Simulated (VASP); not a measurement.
A run of VASP 6.6.1:

File POSCAR:

```
CsGeI3
1.0
    4.2226037168      2.4379213926      3.6146025460
   -4.2226037168      2.4379213926      3.6146025460
    0.0000000000     -4.8758427852      3.6146025460
Cs Ge I
1 1 3
Direct
    0.0114161573      0.0114161573      0.0114161573
    0.5251911629      0.5251911629      0.5251911629
    0.5096804928      1.0060616940      0.5096804928
    0.5096804928      0.5096804928      1.0060616940
    1.0060616940      0.5096804928      0.5096804928
```

INCAR.step1

```
PREC = Accurate ; ENCUT = 550
ISMEAR = 0 ; SIGMA = 0.01
LREAL = F ; LASPH = T
NELM = 120 ; NBANDS = 30
GGA = PE ; ALGO = Normal
EDIFF = 1E-5 ; LWAVE = T
LCHARG = F ; GGA_COMPAT = F
```

INCAR.step2

```
PREC = Accurate ; ENCUT = 550
EDIFF = 1E-6 ; ISMEAR = 0
SIGMA = 0.01 ; LREAL = F
LASPH = T ; NELM = 120
ALGO = Normal ; ISIF = 2
LWAVE = F ; LCHARG = F
METAGGA = R2SCAN ; LMIXTAU = T
NBANDS = 30 ; ISTART = 1
GGA_COMPAT = F
```

Contents of KPOINTS:

```
regular mesh
0
Gamma
  6 6 6
```

Potentials or basis: VASP PAW PBE potentials, release 64 (Cs_sv, Ge_d, I).

Run with:

```console
$ cat potpaw_PBE.64/Cs_sv/POTCAR potpaw_PBE.64/Ge_d/POTCAR potpaw_PBE.64/I/POTCAR > POTCAR
$ cp INCAR.step1 INCAR
$ mpirun -np 1 vasp_std > vasp.out
$ cp INCAR.step2 INCAR
$ mpirun -np 1 vasp_std > vasp.out
```

Hardware: 1 thread of Intel Xeon 8259CL, with other jobs on the host.

Task: Estimate the wall time of this run.

Result: Run time: 16 min on 1 thread of Intel Xeon 8259CL (shared host), peak memory 0.52 GiB. Counts: k points 32.
